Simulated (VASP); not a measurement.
# Si2Mo (Cm) in VASP: single point with PBE

Aim: the single point of Si2Mo with PBE.

Program: VASP 6.6.1. These are calculated values, not measurements. Logs are shortened: lines on timing, memory, paths and dates and some standing lists are left out, and cuts for length are marked.

### 1 The cell of the first run

Symmetry: Cm, No. 8, monoclinic system. The conventional cell has a = 8.505 Å, b = 3.217 Å, c = 3.217 Å, α = 90.00°, β = 112.22°, γ = 90.00°. Within 3.4 Å of Si (site symmetry m) lie 5 Mo at 2.54 to 2.70 Å and 9 Si at 2.59 to 3.22 Å. Within 3.4 Å of Si (site symmetry m) lie 5 Mo at 2.59 to 2.65 Å and 9 Si at 2.59 to 3.22 Å. Mo (site symmetry m) has 10 Si at 2.54 to 2.70 Å and 4 Mo at 3.22 Å within 3.4 Å.

### 2 Single point, PBE (atoms displaced along several vibrational modes)

Contents of INCAR:

```
PREC = Accurate
ENCUT = 520
EDIFF = 1E-6
ISMEAR = 0
SIGMA = 0.15
LREAL = F
LASPH = T
NELM = 100
ALGO = Normal
ISIF = 2
LWAVE = F
LCHARG = F
GGA = PE
NBANDS = 18
```

Contents of KPOINTS:

```
Automatic mesh
0
Gamma
  18 18 18
```

Contents of POSCAR:

```
Si2Mo
1.0
   -1.6084858705      1.6084858705      3.9366136217
    1.6084858705     -1.6084858705      3.9366136217
    1.6084858705      1.6084858705     -3.9366136217
Si Mo
2 1
Direct
    0.3350971189      0.3060636031     -0.0290335158
    0.6649028811      0.6605509622     -0.0043519189
    0.0000000000      0.0097720681      0.0097720681
```

Potentials or basis: VASP PAW PBE potentials, release 64 (Si, Mo_sv).

Run with:

```sh
$ cat potpaw_PBE.64/Si/POTCAR potpaw_PBE.64/Mo_sv/POTCAR > POTCAR
$ mpirun -np 1 vasp_std > vasp.out
```

OUTCAR:

```text
PREC = Accurate
   ENCUT = 520
   EDIFF = 1E-6
   ISMEAR = 0
   LREAL = F
   LASPH = T
   NELM = 100
   ISIF = 2
   GGA = PE

 ion  position               nearest neighbor table
   1  0.335  0.306  0.971-   3 2.54   3 2.54   2 2.59   2 2.59   2 2.60   3 2.64   2 2.69   2 2.69
                             3 2.70   3 2.70
   2  0.665  0.661  0.996-   3 2.59   3 2.59   1 2.59   1 2.59   1 2.60   3 2.64   3 2.65   3 2.65
                             1 2.69   1 2.69
   3  0.000  0.010  0.010-   1 2.54   1 2.54   2 2.59   2 2.59   2 2.64   1 2.64   2 2.65   2 2.65
                             1 2.70   1 2.70

  LATTYP: Found a body centered tetragonal cell.
 ALAT       =     3.2169717410
 C/A-ratio  =     2.4474032964

  Lattice vectors:

 A1 = (  -1.6084858705,   1.6084858705,   3.9366136217)
 A2 = (   1.6084858705,  -1.6084858705,   3.9366136217)
 A3 = (   1.6084858705,   1.6084858705,  -3.9366136217)

Analysis of symmetry for initial positions (statically):
=====================================================================
 Subroutine PRICEL returns:
 Original cell was already a primitive cell.

 Routine SETGRP: Setting up the symmetry group for a
 body centered tetragonal supercell.

 Subroutine GETGRP returns: Found  2 space group operations
 (whereof  2 operations were pure point group operations)
 out of a pool of 16 trial point group operations.

The static configuration has the point symmetry C_1h.

Analysis of symmetry for dynamics (positions and initial velocities):
=====================================================================
 Subroutine PRICEL returns:
 Original cell was already a primitive cell.

 Routine SETGRP: Setting up the symmetry group for a
 body centered tetragonal supercell.

 Subroutine GETGRP returns: Found  2 space group operations
 (whereof  2 operations were pure point group operations)
 out of a pool of 16 trial point group operations.

The dynamic configuration has the point symmetry C_1h.

 Subroutine INISYM returns: Found  2 space group operations
 (whereof  2 operations are pure point group operations),
 and found     1 'primitive' translations

----------------------------------------------------------------------------------------

                                     Primitive cell

  volume of cell :      40.7396

  direct lattice vectors                    reciprocal lattice vectors
    -1.608485871  1.608485871  3.936613622     0.000000000  0.310851347  0.127012719
     1.608485871 -1.608485871  3.936613622     0.310851347  0.000000000  0.127012719
     1.608485871  1.608485871 -3.936613622     0.310851347  0.310851347  0.000000000

  length of vectors
     4.546578977  4.546578977  4.546578977     0.335798736  0.335798736  0.439610191

  position of ions in fractional coordinates (direct lattice)
     0.335097119  0.306063603  0.970966484
     0.664902881  0.660550962  0.995648081
     0.000000000  0.009772068  0.009772068

  ion indices of the primitive-cell ions
   primitive index   ion index
                 1           1
                 2           2
                 3           3

----------------------------------------------------------------------------------------

 KPOINTS: Automatic mesh

Automatic generation of k-mesh.
 Grid dimensions read from file:
 generate k-points for:   18   18   18

 Generating k-lattice:

  Cartesian coordinates                     Fractional coordinates (reciprocal lattice)
     0.000000000  0.017269519  0.007056262     0.055555556  0.000000000 -0.000000000
     0.017269519  0.000000000  0.007056262     0.000000000  0.055555556 -0.000000000
     0.017269519  0.017269519  0.000000000     0.000000000  0.000000000  0.055555556

  Length of vectors
     0.018655485  0.018655485  0.024422788

  Shift w.r.t. Gamma in fractional coordinates (k-lattice)
     0.000000000  0.000000000  0.000000000

 Subroutine IBZKPT returns following result:
 ===========================================

 Found   1550 irreducible k-points:

 Following reciprocal coordinates:
            Coordinates               Weight
  0.000000  0.000000  0.000000      1.000000
  0.055556 -0.000000  0.000000      4.000000
 -0.000000  0.055556  0.000000      2.000000
  0.055556 -0.000000 -0.055556      2.000000
  0.111111 -0.000000  0.000000      4.000000
 -0.000000  0.111111  0.000000      2.000000
[... 16 lines left out ...]
  0.444444  0.000000 -0.000000      4.000000
  0.000000  0.444444 -0.000000      2.000000
 [... further k-points ...]
   k-points           NKPTS =   1550   k-points in BZ     NKDIM =   1550   number of bands    NBANDS=     18
   number of dos      NEDOS =    301   number of ions     NIONS =      3
   total plane-waves  NPLWV =  46656
   dimension x,y,z NGX =    36 NGY =   36 NGZ =   36
   dimension x,y,z NGXF=    72 NGYF=   72 NGZF=   72
   ions per type =               2   1
   NGX,Y,Z   is equivalent  to a cutoff of  13.16, 13.16, 13.16 a.u.
   NGXF,Y,Z  is equivalent  to a cutoff of  26.33, 26.33, 26.33 a.u.
 SYSTEM =  unknown system
   PREC   = accura    normal or accurate (medium, high low for compatibility)
   ISTART =      0    job   : 0-new  1-cont  2-samecut
   ICHARG =      2    charge: 1-file 2-atom 10-const
   ISPIN  =      1    spin polarized calculation?
   LNONCOLLINEAR =      F non collinear calculations
   LSORBIT =      F    spin-orbit coupling
   LASPH  =      T    aspherical Exc in radial PAW
   ENCUT  =  520.0 eV  38.22 Ry    6.18 a.u.   8.45  8.45  8.45*2*pi/ulx,y,z
   NELM   =    100;   NELMIN=  2; NELMDL= -5     # of ELM steps
   EDIFF  = 0.1E-05   stopping-criterion for ELM
   LREAL  =      F    real-space projection
   EDIFFG = 0.1E-04   stopping-criterion for IOM
   NSW    =      0    number of steps for IOM
   IBRION =     -1    ionic relax: 0-MD 1-quasi-New 2-CG
   NFREE  =      0    steps in history (QN), initial steepest desc. (CG)
   ISIF   =      2    stress and relaxation
   ISYM   =      2    0-nonsym 1-usesym 2-fastsym
   POTIM  = 0.5000    time-step for ionic-motion
   TEBEG  =    0.0;   TEEND  =   0.0 temperature during run
   PSTRESS=    0.0 pullay stress
   NELECT =      22.0000    total number of electrons
   NUPDOWN=      -1.0000    fix difference up-down
   EMIN   =  10.00;   EMAX   =-10.00  energy-range for DOS
   EFERMI =   0.00;   METHOD = LEGACY
   ISMEAR =     0;   SIGMA  =   0.15  broadening in eV -4-tet -1-fermi 0-gaus
   EFERMI_NEDOS =   21; number of points for ismear=-14 and -15
   IALGO  =     38    algorithm
   IMIX   =      4    mixing-type and parameters
     AMIX     =   0.40;   BMIX     =  1.00
     AMIX_MAG =   1.60;   BMIX_MAG =  1.00
  volume/ion in A,a.u.               =      13.58        91.64
  Fermi-wavevector in a.u.,A,eV,Ry     =   1.333143  2.519274 24.181218  1.777269
  Thomas-Fermi vector in A             =   2.462024
   LORBIT       =      0    0 simple, 1 ext, 2 COOP (PROOUT), +10 PAW based schemes
   GGA     = PE    functional components
   LHFCALC =     F    Hartree Fock is set to
   AEXX    =    0.0000 exact exchange contribution
   IVDW    =     0    specifies the selected vdW correction
   LEPSILON=     F    determine dielectric tensor
   LRPA    =     F    only Hartree local field effects (RPA)
 non-spin polarized calculation
 Gauss-broadening in eV      SIGMA  =   0.15
  energy-cutoff  :      520.00
  volume of cell :       40.74
 maximum number of plane-waves:      1134
 NGX is ok and might be reduce to    36

 number of electron      22.0000000 magnetization

 Free energy of the ion-electron system (eV)
  ---------------------------------------------------
  ext. energy  EPLUGINS =         0.00000000
  ---------------------------------------------------
  free energy    TOTEN  =       -23.21259118 eV

  energy without entropy =      -23.20985776  energy(sigma->0) =      -23.21122447

 E-fermi :  12.0659     XC(G=0): -12.3661

 val. band max:       12.0647040881   @ k =  -0.2222  -0.2222   0.2778
 cond. band min:      12.0665176975   @ k =   0.0556   0.0556   0.0000
 fundamental gap:      0.0018136094
 Fermi energy:        12.0659065191

 k-point     1 :       0.0000    0.0000    0.0000
  band No.  band energies     occupation
      1     -48.6599      2.00000
      2     -22.8114      2.00000
      3     -22.7380      2.00000
      4     -22.7271      2.00000
      5      -1.2538      2.00000
      6       5.7637      2.00000
[... 10 lines left out ...]
     17      17.1109      0.00000
     18      17.2479      0.00000

 k-point     2 :       0.0556   -0.0000    0.0000
  band No.  band energies     occupation
      1     -48.6594      2.00000
      2     -22.8109      2.00000
      3     -22.7455      2.00000
      4     -22.7264      2.00000
      5      -1.1981      2.00000
      6       5.7659      2.00000
[... 10 lines left out ...]
     17      17.2868      0.00000
     18      17.4853      0.00000

 k-point     3 :      -0.0000    0.0556    0.0000
  band No.  band energies     occupation
      1     -48.6594      2.00000
      2     -22.8114      2.00000
      3     -22.7374      2.00000
      4     -22.7340      2.00000
      5      -1.1985      2.00000
      6       5.7615      2.00000
[... 10 lines left out ...]
     17      17.1467      0.00000
     18      17.6216      0.00000

 k-point     4 :       0.0556   -0.0000   -0.0556
  band No.  band energies     occupation
      1     -48.6594      2.00000
      2     -22.8116      2.00000
      3     -22.7374      2.00000
      4     -22.7338      2.00000
      5      -1.1980      2.00000
      6       5.7697      2.00000
[... 10 lines left out ...]
     17      17.1510      0.00000
     18      17.5645      0.00000

 k-point     5 :       0.1111   -0.0000    0.0000
  band No.  band energies     occupation
      1     -48.6579      2.00000
      2     -22.8092      2.00000
      3     -22.7670      2.00000
      4     -22.7244      2.00000
      5      -1.0325      2.00000
      6       5.7614      2.00000
[... 10 lines left out ...]
     17      17.4819      0.00000
     18      18.2981      0.00000

 k-point     6 :      -0.0000    0.1111    0.0000
  band No.  band energies     occupation
      1     -48.6579      2.00000
      2     -22.8120      2.00000
      3     -22.7532      2.00000
      4     -22.7354      2.00000
      5      -1.0341      2.00000
      6       5.7437      2.00000
[... 10 lines left out ...]
     17      17.3283      0.00000
     18      18.4174      0.00000

 k-point     7 :       0.1111   -0.0000   -0.1111
  band No.  band energies     occupation
      1     -48.6579      2.00000
      2     -22.8130      2.00000
      3     -22.7523      2.00000
      4     -22.7354      2.00000
      5      -1.0319      2.00000
      6       5.7777      2.00000
[... 10 lines left out ...]
     17      17.3566      0.00000
     18      18.3190      0.00000

 k-point     8 :       0.1667    0.0000   -0.0000
  band No.  band energies     occupation
      1     -48.6556      2.00000
      2     -22.8070      2.00000
      3     -22.7995      2.00000
      4     -22.7214      2.00000
      5      -0.7607      2.00000
      6       5.7092      2.00000
[... 10 lines left out ...]
     17      17.9633      0.00000
     18      19.3150      0.00000
[... 229 lines left out ...]
     17      19.0708      0.00000
     18      21.0145      0.00000

 k-point    20 :       0.3889    0.0000   -0.0000
  band No.  band energies     occupation
      1     -48.6446      2.00000
      2     -22.9532      2.00000
      3     -22.7945      2.00000
      4     -22.7072      2.00000
      5       1.2318      2.00000
      6       3.9808      2.00000
[... 10 lines left out ...]
     17      18.7912      0.00000
     18      20.2823      0.00000

 k-point    21 :       0.0000    0.3889   -0.0000
  band No.  band energies     occupation
      1     -48.6447      2.00000
      2     -22.9485      2.00000
      3     -22.7874      2.00000
      4     -22.7178      2.00000
      5       1.2059      2.00000
      6       3.9466      2.00000
[... 10 lines left out ...]
     17      18.5138      0.00000
     18      20.2544      0.00000

 k-point    22 :       0.3889    0.0000   -0.3889
  band No.  band energies     occupation
      1     -48.6447      2.00000
      2     -22.9510      2.00000
      3     -22.7854      2.00000
      4     -22.7179      2.00000
      5       1.2414      2.00000
      6       4.0565      2.00000
[... 10 lines left out ...]
     17      18.8081      0.00000
     18      20.2290      0.00000

 k-point    23 :       0.4444    0.0000   -0.0000
  band No.  band energies     occupation
      1     -48.6431      2.00000
      2     -22.9740      2.00000
      3     -22.7928      2.00000
      4     -22.7052      2.00000
      5       1.8959      2.00000
      6       3.2962      2.00000
[... 10 lines left out ...]
     17      18.5696      0.00000
     18      19.5177      0.00000

 k-point    24 :       0.0000    0.4444   -0.0000
  band No.  band energies     occupation
      1     -48.6432      2.00000
      2     -22.9688      2.00000
      3     -22.7860      2.00000
      4     -22.7158      2.00000
      5       1.8523      2.00000
      6       3.2827      2.00000
[... 10 lines left out ...]
     17      18.2581      0.00000
     18      19.4160      0.00000

 [... further k-points ...]

------------------------ aborting loop because EDIFF is reached ----------------------------------------

  FORCE on cell =-STRESS in cart. coord.  units (eV):
  Direction    XX          YY          ZZ          XY          YZ          ZX
  --------------------------------------------------------------------------------------
  -------------------------------------------------------------------------------------
  Total        0.1674451      0.3086501      0.1683424      0.0000000      0.0000000     -0.1287067
  in kB        6.5851500     12.1383519      6.6204413      0.0000000      0.0000000     -5.0616785
  external PRESSURE =       8.4479811 kB  Pullay stress =       0.0000000 kB

 VOLUME and BASIS-vectors are now :
 -----------------------------------------------------------------------------
  energy-cutoff  :      520.00
  volume of cell :       40.74
      direct lattice vectors                 reciprocal lattice vectors
    -1.608485871  1.608485871  3.936613622     0.000000000  0.310851347  0.127012719
     1.608485871 -1.608485871  3.936613622     0.310851347  0.000000000  0.127012719
     1.608485871  1.608485871 -3.936613622     0.310851347  0.310851347  0.000000000

 POSITION                                       TOTAL-FORCE (eV/Angst)
 -----------------------------------------------------------------------------------
      1.51509      1.60849     -1.29832         0.816561      0.000000     -0.083746
      1.59449      1.60849      1.29832        -0.023245      0.000000     -0.021170
      0.03144      0.00000      0.00000        -0.793316     -0.000000      0.104916
 -----------------------------------------------------------------------------------
    total drift:                               -0.000054      0.000000      0.000008

  FREE ENERGIE OF THE ION-ELECTRON SYSTEM (eV)
  ---------------------------------------------------
  free  energy   TOTEN  =       -23.2125911753 eV

  energy  without entropy=      -23.2098577646  energy(sigma->0) =      -23.21122447
```

Run time: 42 min. Hardware: 1 thread of Intel Xeon 8259CL, shared host; peak memory 1.1 GiB.

What came out:

```yaml
Free_energy: -23.2126 eV
Pressure: 0.8 GPa
Largest_force: 0.821 eV/Å
Band_gap_on_the_k_mesh: zero (bands 11 and 12 overlap by 0.80 eV)
```

Forces on the atoms (eV/Å):
```
Si   0.817  0.000 -0.084
Si  -0.023  0.000 -0.021
Mo  -0.793  0.000  0.105
```

Caveat: the cell differs from its parent crystal (atoms displaced along several vibrational modes).
